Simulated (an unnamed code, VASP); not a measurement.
Nb in VASP and in the unnamed code

```
Nb
1.0
    -1.62311    1.62311    1.62311
     1.62311   -1.62311    1.62311
     1.62311    1.62311   -1.62311
Nb
1
Direct
  0.00000 0.00000 0.00000
```

Alike in both runs: task single point; functional LDA; k mesh 14 × 14 × 14; occupations fermi-dirac, width 0.01 eV; no spin polarisation.

|  | VASP | unnamed code |
| --- | --- | --- |
| version | VASP 6.6.1 | unnamed code |
| potentials or method | VASP PAW LDA potentials, release 64 (Nb_sv), cutoff 520 eV | plane waves (420 eV) with PAW, scalar-relativistic |
| valence electrons in the cell | 13 | 13 |

The unnamed code gave:

```
pressure (GPa) : 0.1
```

Problem. Which values does VASP return?

Solution. Pressure (GPa): -0.1.

LDA's correlation is that of Perdew and Zunger in VASP and of Perdew and Wang (1992) in the unnamed code.

Run times:

|  | VASP | unnamed code |
| --- | --- | --- |
| wall time | not given | 0.59 s |
| run on | 1 core | 2 threads |
| processor | Intel Xeon 8259CL | Arm Neoverse V2 |
| launch command | `mpirun -np 1 vasp_std > vasp.out` | `dft run input.yaml --threads 2 --pin off --max-ram 5120MiB --backend cpu --events-out ev --progress --plain --runs-dir out` |

Each time is that of a single run on a host shared with other jobs, which can slow it. A run may also have computed things that aren't shown. The unnamed code was a development build. These times show the scale of the cost.
